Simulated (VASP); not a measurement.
Write the native input for VASP 6.6.1 that does the following.

| Quantity | Value |
| --- | --- |
| Task | single point |
| Functional | PBE |
| Potentials or basis | VASP PAW PBE potentials, release 64 (Li_sv, Se) |
| Cutoff | 750 eV |
| k mesh | 6 × 6 × 6 |
| Occupations | gaussian, width 0.1 eV |
| Spin | no spin polarisation |
| Dipole correction | no |
| Further INCAR settings | ALGO = Normal; EDIFF = 1e-06; NBANDS = 13 |

The structure of Li2Se lies in POSCAR:

```
Li2Se
1.0
    0.0000000000      2.8609650052      2.8609650052
    2.8609650052      0.0000000000      2.8609650052
    2.8609650052      2.8609650052      0.0000000000
Li Se
2 1
Direct
    0.7500000000      0.7500000000      0.7500000000
    0.5000000000      0.5000000000      0.5000000000
    0.0000000000      0.0000000000      0.0000000000
```

One way to write it, as run:

INCAR

```
SYSTEM = Li2Se
PREC = Accurate ; ENCUT = 750
EDIFF = 1E-6 ; ISMEAR = 0
SIGMA = 0.1 ; LREAL = .FALSE.
LASPH = .TRUE. ; NELM = 120
ALGO = Normal ; ISIF = 2
LWAVE = .FALSE. ; LCHARG = .FALSE.
GGA = PE ; NBANDS = 13
GGA_COMPAT = .FALSE.
```

KPOINTS

```
regular mesh
0
G
  6 6 6
  0 0 0
```

Potentials or basis: VASP PAW PBE potentials, release 64 (Li_sv, Se).

Launch:

```console
$ cat potpaw_PBE.64/Li_sv/POTCAR potpaw_PBE.64/Se/POTCAR > POTCAR
$ mpirun -np 1 vasp_std > vasp.out
```

Results of the run:

| Quantity | Value |
| --- | --- |
| Pressure | 2.9 GPa |
| Band gap on the k mesh | 3.32 eV (least direct gap 3.80 eV) |

Run time: 14 s on 1 thread of Intel(R) Xeon(R) Platinum 8375C CPU @ 2.90GHz (Ice Lake) (shared host), peak memory 0.2 GiB.
